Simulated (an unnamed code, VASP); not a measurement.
La in VASP and in the unnamed code

```
La
1.0
    -2.95576    2.95430    1.83111
     2.95430   -2.95576    1.83111
     2.97057    2.97057   -1.83379
La
2
Direct
  0.00016 0.99984 0.00000
  0.74984 0.25016 0.50000
```

Alike in both runs: task single point; functional LDA; k mesh 12 × 12 × 9; occupations fermi-dirac, width 0.1 eV; no spin polarisation.

|  | VASP | unnamed code |
| --- | --- | --- |
| version | VASP 6.6.1 | unnamed code |
| potentials or method | VASP PAW LDA potentials, release 64 (La) | plane waves (420 eV) with PAW, scalar-relativistic |
| plane-wave cutoff (eV) | 520 | 420 |
| valence electrons in the cell | 22 | 22 |

|  | VASP | unnamed code | unnamed code less VASP |
| --- | --- | --- | --- |
| pressure (GPa) | -1.4 | -1.3 | +0.13 |
| traceless stress, the component that is largest in VASP (GPa) | -0.05 | -0.14 | -0.089 |

The unnamed code warns that its potentials were made for another functional, while VASP's fit it. LDA's correlation is that of Perdew and Zunger in VASP and of Perdew and Wang (1992) in the unnamed code.

Neither program's run includes spin-orbit coupling.

Run times:

|  | VASP | unnamed code |
| --- | --- | --- |
| wall time | not given | 11 s |
| run on | 1 core | 2 threads |
| processor | AMD EPYC 9R45 (Zen 5) | Arm Neoverse V1 |
| launch command | `mpirun -np 1 vasp_std > vasp.out` | not recorded |

Each time is that of a single run on a shared host, so it is rough. A run may also have computed things that aren't shown. The unnamed code was a development build.
